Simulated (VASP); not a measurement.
Write the native input for VASP 6.6.1 that does the following.

```
Task                   : single point
Functional             : PBE
Potentials or basis    : VASP PAW PBE potentials, release 64 (Be, Sn_d, S)
Cutoff                 : 600 eV
k mesh                 : 2 × 2 × 3
Occupations            : gaussian, width 0.15 eV
Spin                   : no spin polarisation
Dipole correction      : no
Further INCAR settings : ALGO = Normal; EDIFF = 1e-06; NBANDS = 33
```

The structure of BeSn2S3 lies in POSCAR:

```
BeSn2S3
1.0
    7.0878668138     -0.0000000032      0.0000000000
   -3.5439334041      6.1382727210      0.0000000000
    0.0000000000      0.0000000000      3.5689969572
Be Sn S
1 2 3
Direct
    0.0000000000      0.0000000000      0.5000000000
    0.3333333333      0.6666666667      0.5000000000
    0.6666666667      0.3333333333      0.5000000000
    0.0000000000      0.5000000000      0.0000000000
    0.5000000000      0.0000000000      0.0000000000
    0.5000000000      0.5000000000      0.0000000000
```

The cell was generated, and may not be a known phase.

These files were run (other wordings do the same):

INCAR

```
SYSTEM = BeSn2S3
ALGO = Normal ; EDIFF = 1E-6
ENCUT = 600 ; GGA = PE
GGA_COMPAT = .False. ; ISIF = 2
ISMEAR = 0 ; LASPH = .True.
LCHARG = .False. ; LREAL = .False.
LWAVE = .False. ; NBANDS = 33
NELM = 120 ; PREC = Accurate
SIGMA = 0.15
```

KPOINTS

```
k-points
0
Gamma
  2 2 3
  0 0 0
```

Potentials or basis: VASP PAW PBE potentials, release 64 (Be, Sn_d, S).

Launch:

```sh
$ cat potpaw_PBE.64/Be/POTCAR potpaw_PBE.64/Sn_d/POTCAR potpaw_PBE.64/S/POTCAR > POTCAR
$ mpirun -np 1 vasp_std > vasp.out
```

Results of the run:

```
Pressure               : 0.4 GPa
Band gap on the k mesh : 0.16 eV
```

Caveat: the k points lie up to 0.59 Å⁻¹ apart; semilocal functionals underestimate gaps, and a narrow one can read as zero; spin-orbit coupling is left out, which moves the levels of the heavy elements.

Wall time 41 s on 1 thread of Intel Xeon 8481C, on a shared host, peak memory 0.32 GiB.
